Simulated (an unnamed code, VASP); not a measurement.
**One calculation of TiO2, two programs**

```xyz
6
Lattice="2.7060 -2.7067 0.0000 2.7060 2.7067 0.0000 -2.6335 0.0000 4.7966" Properties=species:S:1:pos:R:3 pbc="T T T"
Ti    2.0477    1.9807    1.1992
Ti    0.7309   -1.9807    3.5975
O    -0.6205   -0.6563    3.2001
O     3.3990    0.6563    1.5966
O     2.0823   -0.6563    3.9949
O     0.6963    0.6563    0.8018
```

Alike in both runs: task single point; functional r2SCAN; k mesh 6 × 6 × 4; occupations gaussian, width 0.02 eV; no spin polarisation.

```csv
,VASP,unnamed code
version,VASP 6.6.1,unnamed code
potentials or method,"VASP PAW PBE potentials, release 64 (Ti_sv, O)","scalar-relativistic, plane waves, PAW"
plane-wave cutoff (eV),520,500
valence electrons in the cell,48,48
```

VASP gave:

* gap on the k mesh at the Fermi level (eV): 2.46
* least direct gap on the mesh (eV): 2.81
* pressure (GPa): -5.2
* traceless stress, the component that is largest in VASP (GPa): -0.23
* rms of the force components (eV/Å): 0.099

Task: What did the unnamed code give for the same quantities?

Result: gap on the k mesh at the Fermi level (eV): 2.44; least direct gap on the mesh (eV): 2.78; pressure (GPa): -6.4; traceless stress, the component that is largest in VASP (GPa): -0.32; rms of the force components (eV/Å): 0.110.

VASP's potentials were made for PBE, not for r2SCAN. Atom by atom the forces differ by 0.021 eV/Å (rms over components).

Time and hardware:

- unnamed code: 6.2 s of wall time on 1 thread of an Intel Xeon 6975P-C (Granite Rapids), started by `dft run input.yaml --threads 1 --pin off --max-ram 2560MiB --backend cpu --events-out ev --progress --plain --runs-dir out`.

Each run was timed once on a shared host, so it is rough. A time includes anything else that the run computed. The unnamed code was a development build.
